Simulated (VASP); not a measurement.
A run of VASP 6.6.1 is set up as follows.

INCAR

```
PREC = Accurate
ENCUT = 500
EDIFF = 1E-6
ISMEAR = 0
SIGMA = 0.1
LREAL = False
LASPH = True
NELM = 120
ALGO = Normal
ISIF = 2
LWAVE = False
LCHARG = False
GGA = PE
NBANDS = 20
GGA_COMPAT = False
```

KPOINTS

```
regular mesh
0
Gamma
  6 6 6
```

The input POSCAR:

```
B3Ru
1.0
    3.1903722873      0.0000000000      0.0000000000
    0.0000000000      3.1903722873      0.0000000000
    0.0000000000      0.0000000000      3.1903722873
B Ru
3 1
Direct
    0.0000000000      0.5000000000      0.5000000000
    0.5000000000      0.0000000000      0.5000000000
    0.5000000000      0.5000000000      0.0000000000
    0.0000000000      0.0000000000      0.0000000000
```

Potentials or basis: VASP PAW PBE potentials, release 64 (B, Ru_pv).

Command:

```bash
$ cat potpaw_PBE.64/B/POTCAR potpaw_PBE.64/Ru_pv/POTCAR > POTCAR
$ mpirun -np 1 vasp_std > vasp.out
```

Estimate the pressure.

-0.3 GPa.

What does it give for the band gap on the k mesh?

Zero (an odd number of electrons rules out a gap without spin polarisation).

Caveat: an odd number of electrons without spin polarisation forces a metal; a magnetic or distorted state may lie lower.

Run time: the PBE single point behind this (4 atoms in its input) took 9.5 s on one MPI rank of Intel Xeon (Emerald Rapids). The host was shared with other jobs, which can slow a run.
